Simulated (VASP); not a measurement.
# CuB16As16 (a cell with a defect) in VASP: notebook

The runs below take CuB16As16 (a cell with a defect) through single point, with HSE06, PBE, r2SCAN.

Everything below comes from runs of VASP 6.6.1. Logs are shortened: lines on timing, memory, paths and dates and some standing lists are left out, and cuts for length are marked.

## Step 1: The cell of the first run

The cell holds a defect, 33 atoms: a = 8.330 Å, b = 8.330 Å, c = 8.330 Å, α = 109.47°, β = 109.47°, γ = 109.47°.

## Step 2: Single point, HSE06, collinear spin

Contents of POSCAR:

```
CuB16As16
1.0
   -4.8093418000      4.8093418000     -4.8093418000
    4.8093418000      4.8093418000      4.8093418000
    4.8093418000     -4.8093418000     -4.8093418000
B As Cu
16 16 1
Direct
    0.0012450000     -0.0005252900      0.7508907900
    0.0225213100      0.2704354500      0.5216072200
    0.0014887900      0.4996045100      0.2510121100
   -0.0196520200      0.7492922500      0.0004695200
    0.2511753900     -0.0010596400      0.5006690400
    0.2517036500      0.2494190100      0.2510053600
    0.2507432900      0.4987265900      0.0020601500
    0.2474565200      0.7493074300      0.7501623800
    0.5013800800     -0.0001449800      0.2526358400
    0.5013711200      0.2283646200      0.0004811400
    0.5013775900      0.4953166000      0.7501165000
    0.5013755200      0.7492968400      0.4927321300
    0.7552774300      0.0031957400      0.0040921100
    0.7515647800      0.2491562400      0.7508720700
    0.7510481000      0.4990768600      0.5006701200
    0.7520503200      0.7494468500      0.2527433600
   -0.0009144900      0.0013868000      0.0009447500
    0.0045258000      0.2524207700      0.7556230300
    0.0036470800      0.5036767800      0.5032233800
   -0.0017600600      0.7492781500      0.2524571200
    0.2492879400     -0.0050246300      0.7488686400
    0.2557592000      0.2515328900      0.5032188800
    0.2517676800      0.4997049200      0.2502230100
    0.2247428200      0.7491931000     -0.0024109900
    0.5013575200     -0.0011093700      0.4997870300
    0.5013915700      0.2461370700      0.2524507100
    0.5013417700      0.4728092900     -0.0024107700
    0.5013775400      0.7492288600      0.7445103400
    0.7781164400      0.0259923100      0.2743407900
    0.7534674700      0.2470434500      0.0009712400
    0.7470187300      0.4971978600      0.7488458900
    0.7509759000      0.7492851400      0.4998392900
    0.5015213300      0.7495790200      0.0289228500
```

Contents of INCAR.step1:

```
  ALGO = Normal
  EDIFF = 1E-5
  ENCUT = 520
  GGA = PE
  GGA_COMPAT = False
  ISIF = 2
  ISMEAR = -1
  ISPIN = 2
  LASPH = True
  LCHARG = False
  LMAXMIX = 4
  LORBIT = 11
  LREAL = Auto
  LWAVE = True
  MAGMOM = 0 0.07 0 0.07 0 0 0 0 0 0.07 0 0.06 0 0 0 0 0 0 0 0 0 0 0 0.03 0 0 0.03 0.01 0.03 0 0 0 0.07
  NBANDS = 96
  NELM = 200
  NUPDOWN = 1.0
  PREC = Accurate
  SIGMA = 0.01
```

Contents of INCAR.step2:

```
  ALGO = Normal
  EDIFF = 1E-6
  ENCUT = 520
  GGA = PE
  GGA_COMPAT = False
  HFSCREEN = 0.2079
  ISIF = 2
  ISMEAR = -1
  ISPIN = 2
  ISTART = 1
  LASPH = True
  LCHARG = False
  LHFCALC = True
  LMAXMIX = 4
  LORBIT = 11
  LREAL = Auto
  LWAVE = False
  MAGMOM = 0 0.07 0 0.07 0 0 0 0 0 0.07 0 0.06 0 0 0 0 0 0 0 0 0 0 0 0.03 0 0 0.03 0.01 0.03 0 0 0 0.07
  NBANDS = 96
  NELM = 200
  NUPDOWN = 1.0
  PREC = Accurate
  PRECFOCK = Fast
  SIGMA = 0.01
```

Contents of KPOINTS:

```
Automatic mesh
0
Gamma
  1 1 1
  0.25 0.25 0.25
```

Potentials or basis: VASP PAW PBE potentials, release 64 (B, As, Cu).

Run with:

```
$ cat potpaw_PBE.64/B/POTCAR potpaw_PBE.64/As/POTCAR potpaw_PBE.64/Cu/POTCAR > POTCAR
$ cp INCAR.step1 INCAR
$ mpirun -np 1 vasp_std > vasp.out
$ cp INCAR.step2 INCAR
$ mpirun -np 1 vasp_std > vasp.out
```

OUTCAR:

```text
EDIFF = 1E-6
   ENCUT = 520
   GGA = PE
   HFSCREEN = 0.2079
   ISIF = 2
   ISMEAR = -1
   ISPIN = 2
   ISTART = 1
   LASPH = True
   LHFCALC = True
   LORBIT = 11
   LREAL = Auto
   NELM = 200
   NUPDOWN = 1.0
   PREC = Accurate
   PRECFOCK = Fast

 ion  position               nearest neighbor table
   1  0.001  0.999  0.751-  17 2.08  21 2.08  18 2.09  32 2.09
   2  0.023  0.270  0.522-  29 2.04  19 2.05  22 2.05  18 2.05
   3  0.001  0.500  0.251-  19 2.08  30 2.08  20 2.09  23 2.09
   4  0.980  0.749  0.000-  24 2.04  31 2.05  17 2.05  20 2.05
   5  0.251  0.999  0.501-  21 2.08  22 2.08  20 2.09  25 2.09
   6  0.252  0.249  0.251-  22 2.08  17 2.08  26 2.09  23 2.09
   7  0.251  0.499  0.002-  18 2.05  23 2.06  24 2.18  27 2.18  33 2.29
   8  0.247  0.749  0.750-  19 2.04  21 2.05  28 2.13  24 2.13
   9  0.501  1.000  0.253-  26 2.05  25 2.06  24 2.18  29 2.18  33 2.29
  10  0.501  0.228  0.000-  27 2.04  21 2.05  30 2.05  26 2.05
  11  0.501  0.495  0.750-  22 2.04  31 2.04  28 2.13  27 2.13
  12  0.501  0.749  0.493-  32 2.06  23 2.06  25 2.06  28 2.10
  13  0.755  0.003  0.004-  17 2.04  30 2.05  28 2.13  29 2.13
  14  0.752  0.249  0.751-  30 2.08  31 2.08  18 2.09  25 2.09
  15  0.751  0.499  0.501-  31 2.08  19 2.08  26 2.09  32 2.09
  16  0.752  0.749  0.253-  20 2.05  32 2.06  29 2.18  27 2.18  33 2.29
  17  0.999  0.001  0.001-  13 2.04   4 2.05   1 2.08   6 2.08
  18  0.005  0.252  0.756-   7 2.05   2 2.05   1 2.09  14 2.09
  19  0.004  0.504  0.503-   8 2.04   2 2.05   3 2.08  15 2.08
  20  0.998  0.749  0.252-  16 2.05   4 2.05   5 2.09   3 2.09
  21  0.249  0.995  0.749-   8 2.05  10 2.05   5 2.08   1 2.08
  22  0.256  0.252  0.503-  11 2.04   2 2.05   6 2.08   5 2.08
  23  0.252  0.500  0.250-  12 2.06   7 2.06   3 2.09   6 2.09
  24  0.225  0.749  0.998-   4 2.04   8 2.13   7 2.18   9 2.18  33 2.23
  25  0.501  0.999  0.500-  12 2.06   9 2.06   5 2.09  14 2.09
  26  0.501  0.246  0.252-   9 2.05  10 2.05  15 2.09   6 2.09
  27  0.501  0.473  0.998-  10 2.04  11 2.13   7 2.18  16 2.18  33 2.23
  28  0.501  0.749  0.745-  12 2.10  11 2.13  13 2.13   8 2.13  33 2.37
  29  0.778  0.026  0.274-   2 2.04  13 2.13  16 2.18   9 2.18  33 2.23
  30  0.753  0.247  0.001-  13 2.05  10 2.05  14 2.08   3 2.08
  31  0.747  0.497  0.749-  11 2.04   4 2.05  15 2.08  14 2.08
  32  0.751  0.749  0.500-  12 2.06  16 2.06   1 2.09  15 2.09
  33  0.502  0.750  0.029-  29 2.23  24 2.23  27 2.23   9 2.29  16 2.29   7 2.29  28 2.37

  LATTYP: Found a body centered cubic cell.
 ALAT       =     9.6186836000

  Lattice vectors:

 A1 = (  -4.8093418000,   4.8093418000,  -4.8093418000)
 A2 = (   4.8093418000,   4.8093418000,   4.8093418000)
 A3 = (   4.8093418000,  -4.8093418000,  -4.8093418000)

Analysis of symmetry for initial positions (statically):
=====================================================================
[... 229 lines left out ...]

  energy without entropy =     -208.06272676  energy(sigma->0) =     -208.06272676

 E-fermi :   5.1108     XC(G=0):  -8.8206

 val. band max:        7.8206974475   @ k =   0.2500   0.2500   0.2500
 cond. band min:       8.4384029818   @ k =   0.2500   0.2500   0.2500
 fundamental gap:      0.6177055343
 Fermi energy:         8.0808666329

 spin component 1

 k-point     1 :       0.2500    0.2500    0.2500
  band No.  band energies     occupation
      1     -10.1049      1.00000
      2     -10.0174      1.00000
      3     -10.0166      1.00000
      4      -9.9482      1.00000
      5      -7.6950      1.00000
      6      -7.6938      1.00000
[... 73 lines left out ...]
     80       8.9120      0.00000
     81       8.9129      0.00000
 Fermi energy:         5.1107615955

 spin component 2

 k-point     1 :       0.2500    0.2500    0.2500
  band No.  band energies     occupation
      1     -10.0308      1.00000
      2      -9.9817      1.00000
      3      -9.9810      1.00000
      4      -9.9141      1.00000
      5      -7.6234      1.00000
      6      -7.6225      1.00000
[... 73 lines left out ...]
     80       8.9672      0.00000
     81       8.9676      0.00000
 [bands above 81 left out]

------------------------ aborting loop because EDIFF is reached ----------------------------------------

  FORCE on cell =-STRESS in cart. coord.  units (eV):
  Direction    XX          YY          ZZ          XY          YZ          ZX
  --------------------------------------------------------------------------------------
  -------------------------------------------------------------------------------------
  Total        2.8659073      2.8769641      2.8823998      2.1840064     -2.2330306      2.2300004
  in kB       10.3194321     10.3592451     10.3788175      7.8640736     -8.0405979      8.0296867
  external PRESSURE =      10.3524982 kB  Pullay stress =       0.0000000 kB

 VOLUME and BASIS-vectors are now :
 -----------------------------------------------------------------------------
  energy-cutoff  :      520.00
  volume of cell :      444.96
      direct lattice vectors                 reciprocal lattice vectors
    -4.809341800  4.809341800 -4.809341800     0.000000000  0.103964330 -0.103964330
     4.809341800  4.809341800  4.809341800     0.103964330  0.103964330  0.000000000
     4.809341800 -4.809341800 -4.809341800     0.103964330  0.000000000 -0.103964330

 POSITION                                       TOTAL-FORCE (eV/Angst)
 -----------------------------------------------------------------------------------
      8.41212      1.20151      1.18954         0.002769      0.002193      0.002161
      3.70089     -1.09966     -1.31628        -0.033909     -0.021598      0.029919
      3.60281      1.20273      1.18841         0.002608      0.005150     -0.000149
     -1.10897      8.31617     -1.11348        -0.034437      0.031432     -0.020742
      6.00415      3.60435      1.18837        -0.003018     -0.002333      0.000936
      1.19618      1.20290     -1.21816        -0.002309      0.003731     -0.003950
[... 25 lines left out ...]
      2.39577      4.81137     -2.41203         0.008284     -0.000229      0.022621
      1.33209      5.87787      1.05389        -0.007440      0.002054      0.002035
 -----------------------------------------------------------------------------------
    total drift:                                0.026018     -0.015408      0.023584

  FREE ENERGIE OF THE ION-ELECTRON SYSTEM (eV)
  ---------------------------------------------------
  free  energy   TOTEN  =      -208.0627267624 eV

  energy  without entropy=     -208.0627267624  energy(sigma->0) =     -208.06272676

 total charge

# of ion       s       p       d       tot
------------------------------------------
    1        0.640   1.164   0.000   1.804
    2        0.660   1.203   0.000   1.863
    3        0.640   1.164   0.000   1.804
    4        0.660   1.203   0.000   1.863
    5        0.640   1.164   0.000   1.804
    6        0.640   1.164   0.000   1.803
[... 25 lines left out ...]
   32        1.178   1.701   0.092   2.971
   33        0.517   0.511   9.392  10.420
--------------------------------------------------
tot         29.720  46.316  10.945  86.980

 magnetization (x)

# of ion       s       p       d       tot
------------------------------------------
    1        0.000   0.002   0.000   0.002
    2        0.021   0.043   0.000   0.064
    3        0.000   0.002   0.000   0.002
    4        0.021   0.043   0.000   0.064
    5        0.000   0.002   0.000   0.002
    6        0.000   0.002   0.000   0.002
[... 25 lines left out ...]
   32        0.001  -0.002   0.002   0.002
   33        0.132   0.009  -0.007   0.134
--------------------------------------------------
tot          0.296   0.151   0.082   0.529
```

OUTCAR.step1:

```text
EDIFF = 1E-5
   ENCUT = 520
   GGA = PE
   ISIF = 2
   ISMEAR = -1
   ISPIN = 2
[... 556 lines left out ...]
   32        1.162   1.668   0.087   2.918
   33        0.523   0.521   9.299  10.343
--------------------------------------------------
tot         29.480  45.978  10.782  86.240

 magnetization (x)

# of ion       s       p       d       tot
------------------------------------------
    1       -0.000   0.003   0.000   0.003
    2        0.020   0.043   0.000   0.063
    3       -0.000   0.003   0.000   0.003
    4        0.020   0.043   0.000   0.062
    5       -0.000   0.003   0.000   0.003
    6        0.000   0.003   0.000   0.003
[... 25 lines left out ...]
   32        0.001  -0.001   0.002   0.002
   33        0.122   0.008  -0.005   0.126
--------------------------------------------------
tot          0.282   0.171   0.080   0.533
```

Wall time 53 min (1 thread of Intel Xeon 8259CL, shared host); peak memory 0.99 GiB.

What came out:

```yaml
Free_energy: -208.0627 eV
Pressure: 1.0 GPa
Largest_force: 0.231 eV/Å
Net_moment: 1.00 μB per cell
Site_moments: B +0.00, +0.06, -0.00 (each value once); As +0.00, +0.04, +0.02 (each value once); Cu +0.13 μB
Valence_electrons_inside_the_program's_atomic_spheres: B 1.80, 1.86, 1.78, 1.83 (each value once); As 2.98, 2.97, 2.95 (each value once); Cu 10.42
```

Forces in eV/Å, atoms in the order of the input:
```
B    0.003  0.002  0.002
B   -0.034 -0.022  0.030
B    0.003  0.005  0.000
B   -0.034  0.031 -0.021
B   -0.003 -0.002  0.001
B   -0.002  0.004 -0.004
B   -0.010 -0.096  0.004
B   -0.006  0.006  0.068
B    0.096  0.008  0.007
B    0.018  0.032  0.030
B   -0.068  0.007  0.005
B    0.015 -0.015 -0.016
B   -0.006  0.070  0.005
B   -0.004  0.002 -0.004
B   -0.002 -0.003  0.002
B   -0.014  0.002 -0.097
As   0.002 -0.023  0.003
As  -0.004  0.010  0.010
As   0.006  0.010 -0.030
As  -0.003  0.000  0.010
As  -0.016 -0.008 -0.031
As   0.025  0.009  0.000
As   0.003  0.010  0.000
As  -0.112  0.121 -0.158
As  -0.012 -0.001 -0.003
As  -0.006  0.006  0.012
As   0.166  0.116  0.111
As   0.094 -0.088 -0.084
As  -0.112 -0.161  0.120
As  -0.009 -0.030  0.002
As   0.026 -0.004  0.004
As   0.008  0.000  0.023
Cu  -0.007  0.002  0.002
```

Caveat: the k points lie up to 0.92 Å⁻¹ apart, too coarse for converged energies, forces and pressures; the PAW data sets were made with another functional, which shifts forces and pressure a little; the total moment is fixed, so each spin has its own Fermi level and the state may be an excited one.

(Continued in part 2 of 2.)
